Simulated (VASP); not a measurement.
# WC (P1) in VASP: further runs, part 2 of 2

VASP 6.6.1.

## 3. Single point, RPBE

This run uses another cell than the first one, of 10.66 Å³/atom.

File INCAR:

```
SYSTEM = WC
ALGO     = Normal         ! electronic algorithm
EDIFF    = 1E-6           ! SCF threshold, eV
ENCUT    = 520            ! plane-wave cutoff, eV
GGA      = RP             ! functional
GGA_COMPAT= .False.      
ISIF     = 2              ! what is computed and relaxed
ISMEAR   = -1             ! smearing method
LASPH    = .True.         ! aspherical terms in the spheres
LCHARG   = .True.         ! write CHGCAR
LELF     = .True.         ! ELF
LREAL    = .False.        ! projectors in reciprocal space
LVHAR    = .True.       
LWAVE    = .False.        ! write WAVECAR
NBANDS   = 46             ! bands
NELM     = 120            ! most SCF steps
PREC     = Accurate       ! precision mode
SIGMA    = 0.1            ! smearing width, eV
```

File KPOINTS:

```
k-points
0
Gamma
  2 2 1
  0 0 0
```

File POSCAR:

```
WC
1.0
    5.8651310000      0.0000000000      0.0000000000
   -1.4662830000      2.5396770000      0.0000000000
    0.0000000000      0.0000000000      5.7240780000
W C
4 4
Direct
    0.0024021400     -0.0013293029      0.0016563366
   -0.0024632655     -0.0024377116      0.5001717307
    0.4999425083     -0.0006067701     -0.0001839598
    0.4987509828      0.0015289346      0.4989268141
    0.3455072278      0.3595705281      0.2535877394
    0.3279800157      0.3185365698      0.7510898698
    0.8337971905      0.3294505561      0.2439135176
    0.8332794503      0.3456912040      0.7478973906
```

Potentials or basis: VASP PAW PBE potentials, release 64 (W_sv, C).

On the command line:

```console
$ cat potpaw_PBE.64/W_sv/POTCAR potpaw_PBE.64/C/POTCAR > POTCAR
$ mpirun -np 1 vasp_std > vasp.out
```

OUTCAR:

```text
SYSTEM = WC
   EDIFF = 1E-6
   ENCUT = 520
   GGA = RP
   ISIF = 2
   ISMEAR = -1
   LASPH = .True.
   LREAL = .False.
   NELM = 120
   PREC = Accurate

 ion  position               nearest neighbor table
   1  0.002  0.999  0.002-   6 2.19   7 2.19   7 2.19   8 2.20   5 2.26   8 2.27   2 2.85   2 2.87
                             3 2.92   3 2.93   3 2.94   3 2.95
   2  0.998  0.998  0.500-   8 2.18   6 2.21   7 2.23   8 2.23   7 2.24   5 2.26   1 2.85   1 2.87
                             4 2.92   4 2.93   4 2.93   4 2.94
   3  0.500  0.999  1.000-   5 2.18   7 2.20   6 2.21   8 2.22   5 2.24   6 2.24   4 2.86   4 2.87
                             1 2.92   1 2.93   1 2.94   1 2.95
   4  0.499  0.002  0.499-   5 2.15   5 2.20   6 2.21   8 2.22   7 2.24   6 2.26   3 2.86   3 2.87
                             2 2.92   2 2.93   2 2.93   2 2.94
   5  0.346  0.360  0.254-   4 2.15   3 2.18   4 2.20   3 2.24   2 2.26   1 2.26
   6  0.328  0.319  0.751-   1 2.19   3 2.21   2 2.21   4 2.21   3 2.24   4 2.26
   7  0.834  0.329  0.244-   1 2.19   1 2.19   3 2.20   2 2.23   4 2.24   2 2.24
   8  0.833  0.346  0.748-   2 2.18   1 2.20   4 2.22   3 2.22   2 2.23   1 2.27

  Warning from LATTYP: Monoclinic adjustment (A1->A3, A2->A1, A3->A2)!
  LATTYP: Found a simple orthorhombic cell.
 ALAT       =     2.9325662994
[... 186 lines left out ...]
      4     -63.4127      2.00000
      5     -28.2180      2.00000
      6     -28.0693      2.00000
[... 185 lines left out ...]
     45      15.9400      0.00000
     46      15.9935      0.00000

------------------------ aborting loop because EDIFF is reached ----------------------------------------

  FORCE on cell =-STRESS in cart. coord.  units (eV):
  Direction    XX          YY          ZZ          XY          YZ          ZX
  --------------------------------------------------------------------------------------
  -------------------------------------------------------------------------------------
  Total        9.9251136      3.4453992     -8.0960164      6.5173517     -0.0941553     -0.0678278
  in kB      186.5023566     64.7423386   -152.1318738    122.4672580     -1.7692675     -1.2745487
  external PRESSURE =      33.0376071 kB  Pullay stress =       0.0000000 kB

 VOLUME and BASIS-vectors are now :
 -----------------------------------------------------------------------------
  energy-cutoff  :      520.00
  volume of cell :       85.26
      direct lattice vectors                 reciprocal lattice vectors
     5.865131000  0.000000000  0.000000000     0.170499176  0.098437732  0.000000000
    -1.466283000  2.539677000  0.000000000     0.000000000  0.393750859  0.000000000
     0.000000000  0.000000000  5.724078000     0.000000000  0.000000000  0.174700624

 POSITION                                       TOTAL-FORCE (eV/Angst)
 -----------------------------------------------------------------------------------
     -1.45024      2.53630      0.00948        -0.381379      0.192714     -0.361243
      4.38798      2.53349      2.86302         0.185800      0.366736     -0.272903
      1.46684      2.53814      5.72302         0.110933      0.250447     -0.081140
      2.92300      0.00388      2.85590         0.128941      0.163892      0.633054
      1.49921      0.91319      1.45156        -0.348716     -1.069619     -0.322001
      1.45658      0.80898      4.29930         0.059731      0.559857     -0.150454
      4.40726      0.83670      1.39618        -0.028366      0.199425      0.416959
      4.38041      0.87794      4.28102         0.273057     -0.663453      0.137729
 -----------------------------------------------------------------------------------
    total drift:                               -0.000115     -0.000049      0.000041

  FREE ENERGIE OF THE ION-ELECTRON SYSTEM (eV)
  ---------------------------------------------------
  free  energy   TOTEN  =       -83.4836038882 eV

  energy  without entropy=      -83.3751929918  energy(sigma->0) =      -83.42939844
```

Wall time 32 s (1 thread of Intel Xeon 8259CL, shared host); peak memory 0.22 GiB.

Results:

| Property | Result |
| --- | --- |
| Free energy | -83.4836 eV |
| Pressure | 3.3 GPa |
| Largest force | 1.170 eV/Å |
| Band gap on the k mesh | 0.09 eV |

Forces on the atoms (eV/Å):
```
W   -0.381  0.193 -0.361
W    0.186  0.367 -0.273
W    0.111  0.250 -0.081
W    0.129  0.164  0.633
C   -0.349 -1.070 -0.322
C    0.060  0.560 -0.150
C   -0.028  0.199  0.417
C    0.273 -0.663  0.138
```

Caveat: the k points lie up to 1.10 Å⁻¹ apart, too coarse for converged energies, forces and pressures; the smearing spreads over this small gap; the PAW data sets were made with another functional, which shifts forces and pressure a little; spin-orbit coupling is left out, which moves the levels of the heavy elements. A k mesh can miss the band edges.

## 4. Single point, RPBE

This run uses another cell than the first one, of 10.89 Å³/atom.

File INCAR:

```
SYSTEM = WC
PREC     = Accurate       ! precision mode
ENCUT    = 520            ! plane-wave cutoff, eV
EDIFF    = 1E-6           ! SCF threshold, eV
ISMEAR   = -1             ! smearing method
SIGMA    = 0.1            ! smearing width, eV
LREAL    = .FALSE.        ! projectors in reciprocal space
LASPH    = .TRUE.         ! aspherical terms in the spheres
NELM     = 120            ! most SCF steps
ALGO     = Normal         ! electronic algorithm
ISIF     = 2              ! what is computed and relaxed
LWAVE    = .FALSE.        ! write WAVECAR
LCHARG   = .FALSE.        ! write CHGCAR
GGA      = RP             ! functional
NBANDS   = 46             ! bands
GGA_COMPAT= .FALSE.
```

File KPOINTS:

```
Automatic mesh
0
G
  2 2 1
  0 0 0
```

File POSCAR:

```
WC
1.0
    5.9078260000      0.0000000000      0.0000000000
   -1.4769570000      2.5581640000      0.0000000000
    0.0000000000      0.0000000000      5.7657460000
W C
4 4
Direct
    0.0034242771     -0.0017989464      0.0026843014
   -0.0038042946     -0.0037605095      0.5001734381
    0.4999779316     -0.0000625449     -0.0001352817
    0.4982675727      0.0021863336      0.4985230012
    0.3477160006      0.3645540317      0.2536039569
    0.3265070284      0.3153718839      0.7512479738
    0.8340611684      0.3311750146      0.2438775485
    0.8333873862      0.3475258037      0.7486356492
```

On the command line:

```console
$ cat potpaw_PBE.64/W_sv/POTCAR potpaw_PBE.64/C/POTCAR > POTCAR
$ mpirun -np 1 vasp_std > vasp.out
```

Wall time 36 s (1 thread of Intel Xeon 8259CL, shared host); peak memory 0.22 GiB.

Results (log left out):

```yaml
Free_energy: -83.4426 eV
Pressure: -4.4 GPa
Largest_force: 1.270 eV/Å
Band_gap_on_the_k_mesh: 0.13 eV
```

Forces in eV/Å, atoms in the order of the input:
```
W   -0.563  0.243 -0.466
W    0.290  0.486 -0.187
W    0.172  0.301 -0.116
W    0.112  0.176  0.742
C   -0.367 -1.177 -0.306
C    0.079  0.609 -0.169
C    0.010  0.121  0.400
C    0.267 -0.760  0.102
```

Stress tensor (GPa, compression positive):
```
 10.53  11.43  -0.15
 11.43  -0.63  -0.26
 -0.15  -0.26 -23.11
```

Levels at points of the mesh, in eV from the valence-band top:
| k point | band 34 | band 35 | band 36 | band 37 | band 38 | band 39 |
| --- | --- | --- | --- | --- | --- | --- |
| (0.00, 0.00, 0.00) | -0.79 | -0.51 | -0.02 | 0.13 | 1.77 | 2.58 |
| (0.50, 0.00, 0.00) | -2.01 | -1.93 | -1.81 | 1.02 | 1.05 | 2.13 |
| (0.00, 0.50, 0.00) | -0.51 | -0.08 | 0.00 | 1.85 | 1.87 | 3.80 |
| (0.50, 0.50, 0.00) | -1.47 | -0.62 | -0.50 | 0.81 | 0.88 | 2.07 |

Caveat: the k points lie up to 1.09 Å⁻¹ apart, too coarse for converged energies, forces and pressures; the PAW data sets were made with another functional, which shifts forces and pressure a little; spin-orbit coupling is left out, which moves the levels of the heavy elements. A k mesh can miss the band edges.

## 5. The runs side by side

| cell | gap on the mesh (eV) | pressure (GPa) | largest force (eV/Å) |
| --- | --- | --- | --- |
| a = 5.830, b = 2.915, c = 5.690 Å, angles 90.0, 90.0, 120.0°, 8 atoms, atomic positions A | 0.05 | 10.1 | 0.72 |
| a = 5.865, b = 2.933, c = 5.724 Å, angles 90.0, 90.0, 120.0°, 8 atoms, atomic positions B | 0.09 | 3.3 | 1.17 |
| a = 5.908, b = 2.954, c = 5.766 Å, angles 90.0, 90.0, 120.0°, 8 atoms, atomic positions C | 0.13 | -4.4 | 1.27 |

Alike in all rows: task single point; level RPBE; potentials or basis VASP PAW PBE potentials, release 64 (W_sv, C); no spin polarisation; k mesh 2 × 2 × 1; cutoff (eV) 520; smearing fermi-dirac 0.1 eV.

Caveats: all runs use coarse meshes; the PAW data sets were made with another functional, which shifts forces and pressure a little; spin-orbit coupling is left out, which moves the levels of the heavy elements; the smearing spreads over this small gap (at least some runs).

Total energies depend on the potentials used, so only differences within one code and one set of settings carry meaning.
